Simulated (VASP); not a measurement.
# H2CSO in VASP: further runs, part 3 of 4

VASP 6.6.1. The steps go on from the part before.

### Step 4. Single point, PBEsol

Contents of INCAR:

```
PREC = Accurate ; ENCUT = 520
EDIFF = 1E-7 ; ISMEAR = -1
SIGMA = 0.02 ; LREAL = Auto
LASPH = True ; NELM = 100
ALGO = Normal ; ISIF = 2
LWAVE = False ; LCHARG = True
GGA = PS ; LELF = True
LVHAR = True ; NBANDS = 63
```

Contents of KPOINTS:

```
regular mesh
0
Gamma
  1 1 1
```

Contents of POSCAR:

```
H2CSO
1.0
    7.9817290000      0.0000000000      0.0000000000
    0.0000000000      7.9817290000      0.0000000000
    0.0000000000      0.0000000000      7.9817290000
O C S H
5 5 5 10
Direct
    0.8189203116      0.2235856417      0.1354217864
    0.5290833603      0.0240298812      0.6440960348
    0.3340003150      0.6837240402      0.3872970380
   -0.0076549830      0.2447214131      0.6685393603
    0.2493695288      1.0791145628      0.8401437834
    0.8442030543      0.3553490729      0.1904224010
    0.5592397336      0.1617318754      0.5992185402
    0.3937492741      0.7603615708      0.2790372863
    0.0709620685      0.3540210398      0.7228133153
    0.1454196202      0.9831704384      0.8077698454
    0.9038267273      0.5298225485      0.2594550629
    0.5961866157      0.3476314468      0.5433910372
    0.4680940683      0.8681577638      0.1331165215
    0.1667307923      0.5088747062      0.8049007928
   -0.0022175646      0.8521211382      0.7936375690
   -0.0770008603      0.9079736984      0.4574823325
   -0.0469823017      0.8612419690      0.3747433670
    0.1899964281      0.2440699252      0.1569960594
    0.2434184373      0.1585370789      0.1736716443
    0.4172654822      0.4686453273      0.1131960256
    0.3443364213      0.4756362938      0.0493126239
    0.6598445024      0.7696703308      0.5498307447
    0.6765576732      0.7369080058      0.6422543286
    0.6192893795      0.6039418276      0.8687716659
    0.6342610730      0.5216163064      0.9159043110
```

Potentials or basis: VASP PAW PBE potentials, release 64 (O, C, S, H).

Run with:

```console
$ cat potpaw_PBE.64/O/POTCAR potpaw_PBE.64/C/POTCAR potpaw_PBE.64/S/POTCAR potpaw_PBE.64/H/POTCAR > POTCAR
$ mpirun -np 1 vasp_gam > vasp.out
```

OUTCAR:

```text
PREC = Accurate
   ENCUT = 520
   EDIFF = 1E-7
   ISMEAR = -1
   LREAL = Auto
   LASPH = True
   NELM = 100
   ISIF = 2
   GGA = PS

 ion  position               nearest neighbor table
   1  0.819  0.224  0.135-   6 1.16
   2  0.529  0.024  0.644-   7 1.18
   3  0.334  0.684  0.387-   8 1.16
   4  0.992  0.245  0.669-   9 1.16
   5  0.249  0.079  0.840-  10 1.16
   6  0.844  0.355  0.190-   1 1.16  11 1.57
   7  0.559  0.162  0.599-   2 1.18  12 1.58
   8  0.394  0.760  0.279-   3 1.16  13 1.56
   9  0.071  0.354  0.723-   4 1.16  14 1.59
  10  0.145  0.983  0.808-   5 1.16  15 1.58
  11  0.904  0.530  0.259-   6 1.57
  12  0.596  0.348  0.543-   7 1.58
  13  0.468  0.868  0.133-   8 1.56
  14  0.167  0.509  0.805-   9 1.59
  15  0.998  0.852  0.794-  10 1.58
  16  0.923  0.908  0.457-  17 0.80
  17  0.953  0.861  0.375-  16 0.80
  18  0.190  0.244  0.157-  19 0.82
  19  0.243  0.159  0.174-  18 0.82
  20  0.417  0.469  0.113-  21 0.78
  21  0.344  0.476  0.049-  20 0.78
  22  0.660  0.770  0.550-  23 0.79
  23  0.677  0.737  0.642-  22 0.79
  24  0.619  0.604  0.869-  25 0.77
  25  0.634  0.522  0.916-  24 0.77

  LATTYP: Found a simple cubic cell.
 ALAT       =     7.9817290000

  Lattice vectors:

 A1 = (   7.9817290000,   0.0000000000,   0.0000000000)
 A2 = (   0.0000000000,   7.9817290000,   0.0000000000)
 A3 = (   0.0000000000,   0.0000000000,   7.9817290000)

Analysis of symmetry for initial positions (statically):
=====================================================================
 Subroutine PRICEL returns:
 Original cell was already a primitive cell.

 Routine SETGRP: Setting up the symmetry group for a
 simple cubic supercell.

 Subroutine GETGRP returns: Found  1 space group operations
 (whereof  1 operations were pure point group operations)
 out of a pool of 48 trial point group operations.

The static configuration has the point symmetry C_1 .

Analysis of symmetry for dynamics (positions and initial velocities):
=====================================================================
 Subroutine PRICEL returns:
 Original cell was already a primitive cell.

 Routine SETGRP: Setting up the symmetry group for a
 simple cubic supercell.

 Subroutine GETGRP returns: Found  1 space group operations
 (whereof  1 operations were pure point group operations)
 out of a pool of 48 trial point group operations.

The dynamic configuration has the point symmetry C_1 .

 Subroutine INISYM returns: Found  1 space group operations
 (whereof  1 operations are pure point group operations),
 and found     1 'primitive' translations

----------------------------------------------------------------------------------------

                                     Primitive cell

  volume of cell :     508.5000

  direct lattice vectors                    reciprocal lattice vectors
     7.981729000  0.000000000  0.000000000     0.125286138  0.000000000  0.000000000
     0.000000000  7.981729000  0.000000000     0.000000000  0.125286138  0.000000000
     0.000000000  0.000000000  7.981729000     0.000000000  0.000000000  0.125286138

  length of vectors
     7.981729000  7.981729000  7.981729000     0.125286138  0.125286138  0.125286138

  position of ions in fractional coordinates (direct lattice)
     0.818920312  0.223585642  0.135421786
     0.529083360  0.024029881  0.644096035
     0.334000315  0.683724040  0.387297038
     0.992345017  0.244721413  0.668539360
     0.249369529  0.079114563  0.840143783
     0.844203054  0.355349073  0.190422401
[... 17 lines left out ...]
     0.619289380  0.603941828  0.868771666
     0.634261073  0.521616306  0.915904311

  ion indices of the primitive-cell ions
   primitive index   ion index
                 1           1
                 2           2
                 3           3
                 4           4
                 5           5
                 6           6
[... 17 lines left out ...]
                24          24
                25          25

----------------------------------------------------------------------------------------

 KPOINTS: regular mesh

Automatic generation of k-mesh.
 Grid dimensions read from file:
 generate k-points for:    1    1    1

 Generating k-lattice:

  Cartesian coordinates                     Fractional coordinates (reciprocal lattice)
     0.125286138  0.000000000  0.000000000     1.000000000  0.000000000  0.000000000
     0.000000000  0.125286138  0.000000000     0.000000000  1.000000000  0.000000000
     0.000000000  0.000000000  0.125286138     0.000000000  0.000000000  1.000000000

  Length of vectors
     0.125286138  0.125286138  0.125286138

  Shift w.r.t. Gamma in fractional coordinates (k-lattice)
     0.000000000  0.000000000  0.000000000

 Subroutine IBZKPT returns following result:
 ===========================================

 Found      1 irreducible k-points:

 Following reciprocal coordinates:
            Coordinates               Weight
  0.000000  0.000000  0.000000      1.000000
   k-points           NKPTS =      1   k-points in BZ     NKDIM =      1   number of bands    NBANDS=     63
   number of dos      NEDOS =    301   number of ions     NIONS =     25
   total plane-waves  NPLWV = 216000
   dimension x,y,z NGX =    60 NGY =   60 NGZ =   60
   dimension x,y,z NGXF=   120 NGYF=  120 NGZF=  120
   ions per type =               5   5   5  10
   NGX,Y,Z   is equivalent  to a cutoff of  12.50, 12.50, 12.50 a.u.
   NGXF,Y,Z  is equivalent  to a cutoff of  24.99, 24.99, 24.99 a.u.
 SYSTEM =  unknown system
   PREC   = accura    normal or accurate (medium, high low for compatibility)
   ISTART =      0    job   : 0-new  1-cont  2-samecut
   ICHARG =      2    charge: 1-file 2-atom 10-const
   ISPIN  =      1    spin polarized calculation?
   LNONCOLLINEAR =      F non collinear calculations
   LSORBIT =      F    spin-orbit coupling
   LASPH  =      T    aspherical Exc in radial PAW
   ENCUT  =  520.0 eV  38.22 Ry    6.18 a.u.  14.84 14.84 14.84*2*pi/ulx,y,z
   NELM   =    100;   NELMIN=  2; NELMDL= -5     # of ELM steps
   EDIFF  = 0.1E-06   stopping-criterion for ELM
   LREAL  =      T    real-space projection
   EDIFFG = 0.1E-05   stopping-criterion for IOM
   NSW    =      0    number of steps for IOM
   IBRION =     -1    ionic relax: 0-MD 1-quasi-New 2-CG
   NFREE  =      0    steps in history (QN), initial steepest desc. (CG)
   ISIF   =      2    stress and relaxation
   ISYM   =      2    0-nonsym 1-usesym 2-fastsym
   POTIM  = 0.5000    time-step for ionic-motion
   TEBEG  =    0.0;   TEEND  =   0.0 temperature during run
   PSTRESS=    0.0 pullay stress
   NELECT =      90.0000    total number of electrons
   NUPDOWN=      -1.0000    fix difference up-down
   EMIN   =  10.00;   EMAX   =-10.00  energy-range for DOS
   EFERMI =   0.00;   METHOD = LEGACY
   ISMEAR =    -1;   SIGMA  =   0.02  broadening in eV -4-tet -1-fermi 0-gaus
   EFERMI_NEDOS =   21; number of points for ismear=-14 and -15
   IALGO  =     38    algorithm
   IMIX   =      4    mixing-type and parameters
     AMIX     =   0.40;   BMIX     =  1.00
     AMIX_MAG =   1.60;   BMIX_MAG =  1.00
  volume/ion in A,a.u.               =      20.34       137.26
  Fermi-wavevector in a.u.,A,eV,Ry     =   0.919162  1.736964 11.495000  0.844859
  Thomas-Fermi vector in A             =   2.044325
   LORBIT       =      0    0 simple, 1 ext, 2 COOP (PROOUT), +10 PAW based schemes
   GGA     = PS    functional components
   LHFCALC =     F    Hartree Fock is set to
   AEXX    =    0.0000 exact exchange contribution
   IVDW    =     0    specifies the selected vdW correction
   LEPSILON=     F    determine dielectric tensor
   LRPA    =     F    only Hartree local field effects (RPA)
 non-spin polarized calculation
  energy-cutoff  :      520.00
  volume of cell :      508.50
 maximum number of plane-waves:      6807
 NGX is ok and might be reduce to    60
   NGX = 29   NGY = 29   NGZ = 29

 number of electron      89.9999992 magnetization

 Free energy of the ion-electron system (eV)
  ---------------------------------------------------
  ext. energy  EPLUGINS =         0.00000000
  ---------------------------------------------------
  free energy    TOTEN  =      -134.82550964 eV

  energy without entropy =     -134.82550964  energy(sigma->0) =     -134.82550964

 E-fermi :  -2.6497     XC(G=0):  -6.3007

 val. band max:       -3.1651803543   @ k =   0.0000   0.0000   0.0000
 cond. band min:       1.4149931952   @ k =   0.0000   0.0000   0.0000
 fundamental gap:      4.5801735496
 Fermi energy:        -2.6497392348

 k-point     1 :       0.0000    0.0000    0.0000
  band No.  band energies     occupation
      1     -25.0619      2.00000
      2     -25.0106      2.00000
      3     -24.8915      2.00000
      4     -24.8453      2.00000
      5     -24.4822      2.00000
      6     -16.7186      2.00000
[... 49 lines left out ...]
     56       2.9189      0.00000
     57       3.3513      0.00000
 [bands above 57 left out]

------------------------ aborting loop because EDIFF is reached ----------------------------------------

  FORCE on cell =-STRESS in cart. coord.  units (eV):
  Direction    XX          YY          ZZ          XY          YZ          ZX
  --------------------------------------------------------------------------------------
  -------------------------------------------------------------------------------------
  Total        0.7304452     -0.5649366     -0.2793114      0.1440728      0.7708430     -0.0703019
  in kB        2.3014803     -1.7799973     -0.8800519      0.4539432      2.4287653     -0.2215067
  external PRESSURE =      -0.1195230 kB  Pullay stress =       0.0000000 kB

 VOLUME and BASIS-vectors are now :
 -----------------------------------------------------------------------------
  energy-cutoff  :      520.00
  volume of cell :      508.50
      direct lattice vectors                 reciprocal lattice vectors
     7.981729000  0.000000000  0.000000000     0.125286138  0.000000000  0.000000000
     0.000000000  7.981729000  0.000000000     0.000000000  0.125286138  0.000000000
     0.000000000  0.000000000  7.981729000     0.000000000  0.000000000  0.125286138

 POSITION                                       TOTAL-FORCE (eV/Angst)
 -----------------------------------------------------------------------------------
      6.53640      1.78460      1.08090        -0.714955     -1.384146     -0.542910
      4.22300      0.19180      5.14100         0.212817      0.739560     -0.356716
      2.66590      5.45730      3.09130        -0.401084     -0.707476      0.919283
      7.92063      1.95330      5.33610        -0.941316     -1.036725     -0.804356
      1.99040      0.63147      6.70580         1.363512      1.010224     -0.040557
      6.73820      2.83630      1.51990         1.170715      1.722138      0.627905
[... 17 lines left out ...]
      4.94300      4.82050      6.93430         0.070447     -0.187592      0.112192
      5.06250      4.16340      7.31050        -0.003737      0.207845     -0.155396
 -----------------------------------------------------------------------------------
    total drift:                               -0.010364     -0.019067      0.008637

  FREE ENERGIE OF THE ION-ELECTRON SYSTEM (eV)
  ---------------------------------------------------
  free  energy   TOTEN  =      -134.8255096447 eV

  energy  without entropy=     -134.8255096447  energy(sigma->0) =     -134.82550964
```

It took 35 s on 1 thread of Intel Xeon 6975P-C (Granite Rapids), shared host; peak memory 0.48 GiB.

Results:

```yaml
Free_energy: -134.8255 eV
Pressure: 0.0 GPa
Largest_force: 3.121 eV/Å
```

Forces on the atoms (eV/Å):
```
O   -0.715 -1.384 -0.543
O    0.213  0.740 -0.357
O   -0.401 -0.707  0.919
O   -0.941 -1.037 -0.804
O    1.364  1.010 -0.041
C    1.171  1.722  0.628
C   -0.020  0.356  0.036
C    0.426  0.976 -1.135
C    1.441  2.348  1.465
C   -2.157 -1.576  0.422
S   -0.436 -0.366 -0.132
S   -0.264 -0.957  0.279
S   -0.007 -0.173  0.279
S   -0.717 -1.393 -0.806
S    0.805  0.696 -0.269
H    0.350 -0.491 -0.866
H   -0.315  0.554  0.764
H    0.805 -1.337  0.312
H   -0.872  1.297 -0.227
H   -0.333  0.012 -0.244
H    0.439 -0.085  0.407
H    0.244 -0.456  0.976
H   -0.147  0.229 -1.021
H    0.070 -0.188  0.112
H   -0.004  0.208 -0.155
```

Caveat: the k points lie up to 0.79 Å⁻¹ apart; the PAW data sets were made with another functional, which shifts forces and pressure a little.

### Step 5. Single point, PBEsol

Contents of INCAR:

```
  ALGO = Normal
  EDIFF = 1E-6
  ENCUT = 520
  GGA = PS
  ISIF = 2
  ISMEAR = -1
  LASPH = True
  LCHARG = False
  LREAL = Auto
  LWAVE = False
  NBANDS = 63
  NELM = 80
  PREC = Accurate
  SIGMA = 0.02
```

Contents of KPOINTS:

```
k-points
0
Gamma
  1 1 1
```

Contents of POSCAR:

```
H2CSO
1.0
    7.9817290000      0.0000000000      0.0000000000
    0.0000000000      7.9817290000      0.0000000000
    0.0000000000      0.0000000000      7.9817290000
O C S H
5 5 5 10
Direct
    0.8273771259      0.2375550460      0.1465597241
    0.5194237990      0.0214239296      0.6475915181
    0.3415926549      0.6941603755      0.4048997404
   -0.0343284018      0.2586156458      0.7061001445
    0.2737251540      1.0412906777      0.8309477809
    0.8592248622      0.3735280915      0.1944190288
    0.5492794857      0.1538137915      0.6085273003
    0.3947766205      0.7668889786      0.2911775130
    0.0483980351      0.3714608702      0.7383237391
    0.1513331259      0.9688377042      0.8020317402
    0.8989656251      0.5573604416      0.2613719408
    0.5895213932      0.3307428754      0.5498056875
    0.4605267856      0.8733696671      0.1381906101
    0.1640246117      0.5202131017      0.7828003181
   -0.0140320474      0.8610540398      0.7775007144
   -0.0190434930      0.9261401884      0.4384764253
   -0.0906821066      0.9335696564      0.3668753975
    0.1692365150      0.0782787789      0.1450187046
    0.0901057904      0.0747958243      0.1810885837
    0.3958666099      0.3982094606      0.1398569157
    0.3880863407      0.4895681124      0.1414104638
    0.7525061299      0.6193394940      0.5938562935
    0.7074031203      0.6342736016      0.6685644176
    0.7016900724      0.4186436297      0.9348099892
    0.6973677007      0.4776283434      0.8537498580
```

Run with:

```console
$ cat potpaw_PBE.64/O/POTCAR potpaw_PBE.64/C/POTCAR potpaw_PBE.64/S/POTCAR potpaw_PBE.64/H/POTCAR > POTCAR
$ mpirun -np 1 vasp_gam > vasp.out
```

Run time: 31 s. Hardware: 1 thread of Intel Xeon 6975P-C (Granite Rapids), shared host; peak memory 0.47 GiB.

Results (log left out):

```yaml
Free_energy: -134.5073 eV
Pressure: 1.8 GPa
Largest_force: 5.407 eV/Å
```

Forces on the atoms (eV/Å):
```
O    0.135  0.566  0.166
O   -0.749 -5.181  1.353
O   -0.455 -0.815  1.154
O   -2.051 -2.505 -0.777
O    0.882  0.983  0.314
C    0.138  0.922  0.551
C    0.806  3.183 -1.220
C    0.678  1.440 -1.688
C    1.918  1.955  0.688
C   -2.562 -1.544 -0.051
S   -0.251 -1.477 -0.594
S    0.216  1.739 -0.611
S   -0.117 -0.604  0.642
S    0.292  0.193  0.155
S    1.159  0.940  0.013
H   -1.045  0.064 -0.967
H    0.961 -0.094  0.914
H    2.421  0.132 -1.070
H   -2.384 -0.086  1.065
H    0.090 -1.031 -0.004
H   -0.068  0.949 -0.039
H    1.130 -0.232 -1.781
H   -1.066  0.501  1.741
H   -0.114  0.751 -1.015
H    0.036 -0.750  1.062
```

Stress tensor (GPa, compression positive):
```
 1.49  0.92 -0.78
 0.92  3.20 -0.62
-0.78 -0.62  0.85
```

Levels at points of the mesh, in eV from the Fermi level:
| k point | band 43 | band 44 | band 45 | band 46 | band 47 | band 48 |
| --- | --- | --- | --- | --- | --- | --- |
| (0.00, 0.00, 0.00) | -0.87 | -0.79 | -0.50 | 3.95 | 4.03 | 4.21 |

Caveat: the k points lie up to 0.79 Å⁻¹ apart; the PAW data sets were made with another functional, which shifts forces and pressure a little.

[end of part 3 of 4]
